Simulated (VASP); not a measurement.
A run of VASP 6.6.1 is set up as follows.

Contents of POSCAR:

```
Pd
1.0
   -1.5722810000      1.5722810000      1.5722810000
    1.5722810000     -1.5722810000      1.5722810000
    1.5722810000      1.5722810000     -1.5722810000
Pd
1
Direct
    0.0000000000      0.0000000000      0.0000000000
```

INCAR.step1

```
PREC = Accurate ; ENCUT = 550
ISMEAR = -1 ; SIGMA = 0.1
LREAL = F ; LASPH = T
NELM = 200 ; ISPIN = 2
MAGMOM = 1.2 ; NUPDOWN = 1.2
LMAXMIX = 4 ; NBANDS = 15
GGA = PE ; ALGO = Normal
EDIFF = 1E-5 ; LWAVE = T
LCHARG = F ; GGA_COMPAT = F
```

File INCAR.step2:

```
PREC = Accurate ; ENCUT = 550
EDIFF = 1E-6 ; ISMEAR = -1
SIGMA = 0.1 ; LREAL = F
LASPH = T ; NELM = 200
ALGO = Normal ; ISIF = 2
LWAVE = F ; LCHARG = T
ISPIN = 2 ; MAGMOM = 1.2
LORBIT = 11 ; NUPDOWN = 1.2
LMAXMIX = 4 ; METAGGA = R2SCAN
LMIXTAU = T ; LELF = T
LVHAR = T ; NBANDS = 15
ISTART = 1 ; GGA_COMPAT = F
```

KPOINTS

```
regular mesh
0
Gamma
  13 13 13
```

Potentials or basis: VASP PAW PBE potentials, release 64 (Pd).

The run is started by

```console
$ cat potpaw_PBE.64/Pd/POTCAR > POTCAR
$ cp INCAR.step1 INCAR
$ mpirun -np 1 vasp_std > vasp.out
$ cp INCAR.step2 INCAR
$ mpirun -np 1 vasp_std > vasp.out
```

Question: What does it give for the pressure?

Answer: 2.7 GPa.

Caveat: the PAW data sets were made with another functional, which shifts forces and pressure a little; the total moment is fixed, so each spin has its own Fermi level and the state may be an excited one.

The r2SCAN single point behind this took 3 min of wall time on one MPI rank of Intel Xeon (Emerald Rapids). The host was shared, so the time is rough.
